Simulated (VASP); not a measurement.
# CdTe in VASP: single point with PBE+D3(BJ)

Aim: the single point of CdTe with PBE+D3(BJ).

Program: VASP 6.6.1. These are calculated values, not measurements. Logs are shortened: lines on timing, memory, paths and dates and some standing lists are left out, and cuts for length are marked.

## (1) The cell of the first run

The cell holds a slab with vacuum, 4 atoms: a = 4.680 Å, b = 4.680 Å, c = 18.560 Å, α = 90.00°, β = 90.00°, γ = 120.00°.

## (2) Single point, PBE+D3(BJ)

Contents of INCAR:

```
SYSTEM = CdTe
PREC     = Accurate       ! precision mode
ENCUT    = 400            ! plane-wave cutoff, eV
EDIFF    = 1E-6           ! SCF threshold, eV
ISMEAR   = 0              ! smearing method
SIGMA    = 0.05           ! smearing width, eV
LREAL    = .FALSE.        ! projectors in reciprocal space
LASPH    = .TRUE.         ! aspherical terms in the spheres
NELM     = 120            ! most SCF steps
ALGO     = Normal         ! electronic algorithm
ISIF     = 2              ! what is computed and relaxed
LWAVE    = .FALSE.        ! write WAVECAR
LCHARG   = .FALSE.        ! write CHGCAR
LDIPOL   = .TRUE.       
IDIPOL   = 3            
DIPOL    = 0.5 0.5 0.384
GGA      = PE             ! functional
IVDW     = 12             ! dispersion correction
NBANDS   = 26             ! bands
GGA_COMPAT= .FALSE.      
NELMDL   = -8
```

Contents of KPOINTS:

```
Automatic mesh
0
G
  6 6 1
  0 0 0
```

Contents of POSCAR:

```
CdTe
1.0
    4.6795456518      0.0000000000      0.0000000000
   -2.3397728259      4.0526054126      0.0000000000
    0.0000000000      0.0000000000     18.5599104577
Cd Te
2 2
Direct
    0.3333333333      0.6666666667      0.2710118263
    0.0000000000      1.0000000000      0.5258597815
    0.6666666667      0.3333333333      0.2424580663
    0.3333333333      0.6666666667      0.4973060215
```

Potentials or basis: VASP PAW PBE potentials, release 64 (Cd, Te).

Started as:

```bash
cat potpaw_PBE.64/Cd/POTCAR potpaw_PBE.64/Te/POTCAR > POTCAR
mpirun -np 1 vasp_std > vasp.out
```

OUTCAR:

```text
SYSTEM = CdTe
   PREC = Accurate
   ENCUT = 400
   EDIFF = 1E-6
   ISMEAR = 0
   LREAL = .FALSE.
   LASPH = .TRUE.
   NELM = 120
   ISIF = 2
   GGA = PE
   IVDW = 12
   NELMDL = -8
 IVDW          = 12

 ion  position               nearest neighbor table
   1  0.333  0.667  0.271-   3 2.75   3 2.75   3 2.75
   2  0.000  0.000  0.526-   4 2.75   4 2.75   4 2.75
   3  0.667  0.333  0.242-   1 2.75   1 2.75   1 2.75
   4  0.333  0.667  0.497-   2 2.75   2 2.75   2 2.75

  LATTYP: Found a hexagonal cell.
 ALAT       =     4.6795456518
 C/A-ratio  =     3.9661778811

  Lattice vectors:

 A1 = (   4.6795456518,   0.0000000000,   0.0000000000)
 A2 = (  -2.3397728259,   4.0526054126,   0.0000000000)
 A3 = (   0.0000000000,   0.0000000000,  18.5599104577)

Analysis of symmetry for initial positions (statically):
=====================================================================
 Subroutine PRICEL returns:
 Original cell was already a primitive cell.

 Routine SETGRP: Setting up the symmetry group for a
 hexagonal supercell.

 Subroutine GETGRP returns: Found  6 space group operations
 (whereof  6 operations were pure point group operations)
 out of a pool of 24 trial point group operations.

The static configuration has the point symmetry C_3v.

Analysis of symmetry for dynamics (positions and initial velocities):
=====================================================================
 Subroutine PRICEL returns:
 Original cell was already a primitive cell.

 Routine SETGRP: Setting up the symmetry group for a
 hexagonal supercell.

 Subroutine GETGRP returns: Found  6 space group operations
 (whereof  6 operations were pure point group operations)
 out of a pool of 24 trial point group operations.

The dynamic configuration has the point symmetry C_3v.

 Subroutine INISYM returns: Found  6 space group operations
 (whereof  6 operations are pure point group operations),
 and found     1 'primitive' translations

----------------------------------------------------------------------------------------

                                     Primitive cell

  volume of cell :     351.9767

  direct lattice vectors                    reciprocal lattice vectors
     4.679545652  0.000000000  0.000000000     0.213695960  0.123377420  0.000000000
    -2.339772826  4.052605413  0.000000000     0.000000000  0.246754840  0.000000000
     0.000000000  0.000000000 18.559910458     0.000000000  0.000000000  0.053879570

  length of vectors
     4.679545652  4.679545652 18.559910458     0.246754840  0.246754840  0.053879570

  position of ions in fractional coordinates (direct lattice)
     0.333333333  0.666666667  0.271011826
     0.000000000  0.000000000  0.525859782
     0.666666667  0.333333333  0.242458066
     0.333333333  0.666666667  0.497306022

  ion indices of the primitive-cell ions
   primitive index   ion index
                 1           1
                 2           2
                 3           3
                 4           4

----------------------------------------------------------------------------------------

 KPOINTS: Automatic mesh

Automatic generation of k-mesh.
 Grid dimensions read from file:
 generate k-points for:    6    6    1

 Generating k-lattice:

  Cartesian coordinates                     Fractional coordinates (reciprocal lattice)
     0.035615993  0.020562903  0.000000000     0.166666667  0.000000000  0.000000000
     0.000000000  0.041125807  0.000000000     0.000000000  0.166666667  0.000000000
     0.000000000  0.000000000  0.053879570     0.000000000  0.000000000  1.000000000

  Length of vectors
     0.041125807  0.041125807  0.053879570

  Shift w.r.t. Gamma in fractional coordinates (k-lattice)
     0.000000000  0.000000000  0.000000000

 Subroutine IBZKPT returns following result:
 ===========================================

 Found      7 irreducible k-points:

 Following reciprocal coordinates:
            Coordinates               Weight
  0.000000  0.000000  0.000000      1.000000
  0.166667  0.000000  0.000000      6.000000
  0.333333  0.000000  0.000000      6.000000
  0.500000  0.000000  0.000000      3.000000
  0.166667  0.166667  0.000000      6.000000
  0.333333  0.166667  0.000000     12.000000
  0.333333  0.333333  0.000000      2.000000
   k-points           NKPTS =      7   k-points in BZ     NKDIM =      7   number of bands    NBANDS=     26
   number of dos      NEDOS =    301   number of ions     NIONS =      4
   total plane-waves  NPLWV = 129024
   dimension x,y,z NGX =    32 NGY =   32 NGZ =  126
   dimension x,y,z NGXF=    64 NGYF=   64 NGZF=  252
   ions per type =               2   2
   NGX,Y,Z   is equivalent  to a cutoff of  11.37, 11.37, 11.29 a.u.
   NGXF,Y,Z  is equivalent  to a cutoff of  22.74, 22.74, 22.57 a.u.
 SYSTEM =  CdTe
   PREC   = accura    normal or accurate (medium, high low for compatibility)
   ISTART =      0    job   : 0-new  1-cont  2-samecut
   ICHARG =      2    charge: 1-file 2-atom 10-const
   ISPIN  =      1    spin polarized calculation?
   LNONCOLLINEAR =      F non collinear calculations
   LSORBIT =      F    spin-orbit coupling
   LASPH  =      T    aspherical Exc in radial PAW
   ENCUT  =  400.0 eV  29.40 Ry    5.42 a.u.   7.63  7.63 30.27*2*pi/ulx,y,z
   NELM   =    120;   NELMIN=  2; NELMDL= -8     # of ELM steps
   EDIFF  = 0.1E-05   stopping-criterion for ELM
   LREAL  =      F    real-space projection
   EDIFFG = 0.1E-04   stopping-criterion for IOM
   NSW    =      0    number of steps for IOM
   IBRION =     -1    ionic relax: 0-MD 1-quasi-New 2-CG
   NFREE  =      0    steps in history (QN), initial steepest desc. (CG)
   ISIF   =      2    stress and relaxation
   ISYM   =      2    0-nonsym 1-usesym 2-fastsym
   POTIM  = 0.5000    time-step for ionic-motion
   TEBEG  =    0.0;   TEEND  =   0.0 temperature during run
   PSTRESS=    0.0 pullay stress
   NELECT =      36.0000    total number of electrons
   NUPDOWN=      -1.0000    fix difference up-down
   EMIN   =  10.00;   EMAX   =-10.00  energy-range for DOS
   EFERMI =   0.00;   METHOD = LEGACY
   ISMEAR =     0;   SIGMA  =   0.05  broadening in eV -4-tet -1-fermi 0-gaus
   EFERMI_NEDOS =   21; number of points for ismear=-14 and -15
   IALGO  =     38    algorithm
   IMIX   =      4    mixing-type and parameters
     AMIX     =   0.40;   BMIX     =  1.00
     AMIX_MAG =   1.60;   BMIX_MAG =  1.00
  volume/ion in A,a.u.               =      87.99       593.81
  Fermi-wavevector in a.u.,A,eV,Ry     =   0.765604  1.446782  7.975054  0.586150
  Thomas-Fermi vector in A             =   1.865761
   LORBIT       =      0    0 simple, 1 ext, 2 COOP (PROOUT), +10 PAW based schemes
   GGA     = PE    functional components
   LHFCALC =     F    Hartree Fock is set to
   AEXX    =    0.0000 exact exchange contribution
   IVDW    =    12    specifies the selected vdW correction
   LEPSILON=     F    determine dielectric tensor
   LRPA    =     F    only Hartree local field effects (RPA)
 non-spin polarized calculation
 Gauss-broadening in eV      SIGMA  =   0.05
  energy-cutoff  :      400.00
  volume of cell :      351.98
 maximum number of plane-waves:      6421
 NGX is ok and might be reduce to    32
   NGX = 15   NGY = 15   NGZ = 61

 number of electron      35.9999995 magnetization

 dipolmoment           0.000000      0.000000     -0.184033 electrons x Angstroem

 Free energy of the ion-electron system (eV)
  ---------------------------------------------------
  ext. energy  EPLUGINS =         0.00000000
  ---------------------------------------------------
  free energy    TOTEN  =        -8.66884702 eV

  energy without entropy =       -8.66884700  energy(sigma->0) =       -8.66884701

 E-fermi :  -1.8879     XC(G=0):  -4.1292

 val. band max:       -2.0642194031   @ k =   0.0000   0.0000   0.0000
 cond. band min:      -1.7164665101   @ k =   0.0000   0.0000   0.0000
 fundamental gap:      0.3477528930
 Fermi energy:        -1.8879452605

 k-point     1 :       0.0000    0.0000    0.0000
  band No.  band energies     occupation
      1     -13.4245      2.00000
      2     -12.4286      2.00000
      3     -11.0643      2.00000
      4     -11.0643      2.00000
      5     -10.8007      2.00000
      6     -10.8007      2.00000
[... 18 lines left out ...]
     25       2.7280      0.00000
     26       3.2912      0.00000

 k-point     2 :       0.1667    0.0000    0.0000
  band No.  band energies     occupation
      1     -13.3535      2.00000
      2     -12.3573      2.00000
      3     -11.0342      2.00000
      4     -11.0309      2.00000
      5     -10.8130      2.00000
      6     -10.8011      2.00000
[... 18 lines left out ...]
     25       3.0252      0.00000
     26       3.1897      0.00000

 k-point     3 :       0.3333    0.0000    0.0000
  band No.  band energies     occupation
      1     -13.2134      2.00000
      2     -12.2168      2.00000
      3     -10.9734      2.00000
      4     -10.9476      2.00000
      5     -10.8314      2.00000
      6     -10.7997      2.00000
[... 18 lines left out ...]
     25       3.8478      0.00000
     26       4.3005      0.00000

 k-point     4 :       0.5000    0.0000    0.0000
  band No.  band energies     occupation
      1     -13.1456      2.00000
      2     -12.1488      2.00000
      3     -10.9438      2.00000
      4     -10.9078      2.00000
      5     -10.8336      2.00000
      6     -10.7968      2.00000
[... 18 lines left out ...]
     25       4.4721      0.00000
     26       4.7100      0.00000

 k-point     5 :       0.1667    0.1667    0.0000
  band No.  band energies     occupation
      1     -13.2481      2.00000
      2     -12.2515      2.00000
      3     -10.9987      2.00000
      4     -10.9614      2.00000
      5     -10.8274      2.00000
      6     -10.8017      2.00000
[... 18 lines left out ...]
     25       3.1813      0.00000
     26       3.8051      0.00000

 k-point     6 :       0.3333    0.1667    0.0000
  band No.  band energies     occupation
      1     -13.1458      2.00000
      2     -12.1490      2.00000
      3     -10.9498      2.00000
      4     -10.9078      2.00000
      5     -10.8356      2.00000
      6     -10.8031      2.00000
[... 18 lines left out ...]
     25       3.8572      0.00000
     26       4.3408      0.00000

 k-point     7 :       0.3333    0.3333    0.0000
  band No.  band energies     occupation
      1     -13.1129      2.00000
      2     -12.1160      2.00000
      3     -10.9285      2.00000
      4     -10.9020      2.00000
      5     -10.8353      2.00000
      6     -10.8131      2.00000
[... 18 lines left out ...]
     25       3.7632      0.00000
     26       4.0682      0.00000

------------------------ aborting loop because EDIFF is reached ----------------------------------------

 vacuum level on the upper side and lower side of the slab       (xc-potential included)        -1.060         0.624

 Edisp (eV)   -0.77929

 E8    (eV) :    -0.3574

  FORCE on cell =-STRESS in cart. coord.  units (eV):
  Direction    XX          YY          ZZ          XY          YZ          ZX
  --------------------------------------------------------------------------------------
  -------------------------------------------------------------------------------------
  Total      -0.17212    -0.17212    -1.10148    -0.00000     0.00000     0.00000
  in kB      -0.78347    -0.78347    -5.01389    -0.00000     0.00000     0.00000
  external pressure =       -2.19 kB  Pullay stress =        0.00 kB

 VOLUME and BASIS-vectors are now :
 -----------------------------------------------------------------------------
  energy-cutoff  :      400.00
  volume of cell :      351.98
      direct lattice vectors                 reciprocal lattice vectors
     4.679545652  0.000000000  0.000000000     0.213695960  0.123377420  0.000000000
    -2.339772826  4.052605413  0.000000000     0.000000000  0.246754840  0.000000000
     0.000000000  0.000000000 18.559910458     0.000000000  0.000000000  0.053879570

 POSITION                                       TOTAL-FORCE (eV/Angst)
 -----------------------------------------------------------------------------------
     -0.00000      2.70174      5.02996         0.000000      0.000000      0.164114
      0.00000      0.00000      9.75991         0.000000     -0.000000     -0.049388
      2.33977      1.35087      4.50000        -0.000000     -0.000000      0.024215
     -0.00000      2.70174      9.22996        -0.000000      0.000000     -0.138942
 -----------------------------------------------------------------------------------
    total drift:                                0.000000      0.000000      0.001029

  FREE ENERGIE OF THE ION-ELECTRON SYSTEM (eV)
  ---------------------------------------------------
  free  energy   TOTEN  =        -9.4481384560 eV

  energy  without entropy=       -9.4481384436  energy(sigma->0) =       -9.44813845

 vacuum level on the upper side and lower side of the slab         1.747         3.489
```

Run time: 70 s. Hardware: 1 thread of Intel Xeon (Emerald Rapids), shared host; peak memory 0.36 GiB.

What came out:

| Property | Result |
| --- | --- |
| Free energy | -9.4481 eV |
| Largest force | 0.164 eV/Å |
| Band gap on the k mesh | 0.35 eV |
| Dispersion energy per atom | -0.195 eV |

Forces on the atoms (eV/Å):
```
Cd   0.000  0.000  0.164
Cd   0.000  0.000 -0.049
Te   0.000  0.000  0.024
Te   0.000  0.000 -0.139
```

Levels at points of the mesh, in eV from the valence-band top:
```
           k point  band 16  band 17  band 18  band 19  band 20  band 21
(0.00, 0.00, 0.00)    -0.99     0.00     0.00     0.35     1.30     3.10
(0.50, 0.00, 0.00)    -1.40    -1.08    -0.35     1.58     2.55     2.62
```

Caveat: semilocal functionals underestimate gaps, and a narrow one can read as zero; spin-orbit coupling is left out, which moves the levels of the heavy elements.
